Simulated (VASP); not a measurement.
AcBr2, 3 atoms in the cell. The structure is trigonal, space group P-3m1 (No. 164). The conventional cell has a = 4.237 Å, b = 4.237 Å, c = 8.573 Å, α = 90.00°, β = 90.00°, γ = 120.00°. Within 4.3 Å of Ac (site symmetry -3m) lie 6 Br at 3.15 Å and 6 Ac at 4.24 Å. Br (site symmetry 3m) has 3 Ac at 3.15 Å and 6 Br at 4.24 Å within 4.3 Å. 

```yaml
Program: VASP 6.6.1
Task: relaxation of shape and atoms at fixed volume
Functional: PBE
Potentials_or_basis: VASP PAW PBE potentials, release 64 (Ac, Br)
Cutoff: 600 eV
k_mesh: 10 × 10 × 4
Occupations: gaussian, width 0.05 eV
Spin: no spin polarisation
Dipole_correction: no
Further_INCAR_settings: ALGO = Normal; EDIFF = 1e-06; IBRION = 2; EDIFFG = -0.01; NSW = 60; ISIF = 4
```

Potentials or basis: VASP PAW PBE potentials, release 64 (Ac, Br).

The run is started by

```sh
$ cat potpaw_PBE.64/Ac/POTCAR potpaw_PBE.64/Br/POTCAR > POTCAR
$ mpirun -np 1 vasp_std > vasp.out
```

Hardware: 1 thread of AMD EPYC 7R43 64-Core Processor (Zen 3), on a shared host.

Problem. How long does it take, and how much memory?

Solution. Wall time 14 min on 1 thread of AMD EPYC 7R43 64-Core Processor (Zen 3), with other jobs on the host, peak memory 0.36 GiB. Counts: scf iterations 55, k points 50, ion steps 8.
